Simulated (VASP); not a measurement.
AlB2N3: single point with PBE

AlB2N3:

```xyz
6
Lattice="3.8160 0.0000 0.0000 -1.9080 3.3047 0.0000 0.0000 0.0000 4.8214" Properties=species:S:1:pos:R:3 pbc="T T T"
Al    0.0000    0.0000    0.0000
B     0.0000    0.0000    2.4107
B     1.9080    1.1016    2.4107
N     0.0000    2.2032    0.0000
N     1.9080    1.1016    0.0000
N     0.0000    2.2032    2.4107
```

The cell was generated, and may not be a known phase.

```json
{
  "Program": "VASP 6.6.1",
  "Task": "single point",
  "Functional": "PBE",
  "Potentials or basis": "VASP PAW PBE potentials, release 64 (Al, B, N)",
  "Cutoff": "600 eV",
  "k mesh": "6 × 6 × 4",
  "Occupations": "gaussian, width 0.1 eV",
  "Spin": "no spin polarisation"
}
```

* Pressure: -25.9 GPa
* Band gap on the k mesh: zero (bands 12 and 13 overlap by 1.39 eV)

Stress tensor (GPa, compression positive):
```
-26.10   0.00   0.00
  0.00 -26.10   0.00
  0.00   0.00 -25.54
```

Levels at points of the mesh, in eV from the Fermi level:
| k point | band 10 | band 11 | band 12 | band 13 | band 14 | band 15 |
| --- | --- | --- | --- | --- | --- | --- |
| (0.00, 0.00, 0.00) | -1.84 | -1.84 | -1.32 | -0.06 | -0.06 | 0.26 |
| (0.50, 0.00, 0.00) | -3.06 | -0.45 | 0.33 | 1.19 | 1.48 | 1.57 |
| (0.00, 0.00, 0.50) | -2.31 | -1.35 | -1.35 | -1.01 | -1.01 | -0.41 |
| (0.50, 0.00, 0.50) | -1.47 | -0.78 | 0.06 | 0.35 | 1.25 | 2.12 |

Run time: 68 s on 1 thread of Intel Xeon 8481C, on a shared host, peak memory 0.19 GiB.

Caveat: the cell stands under tension.
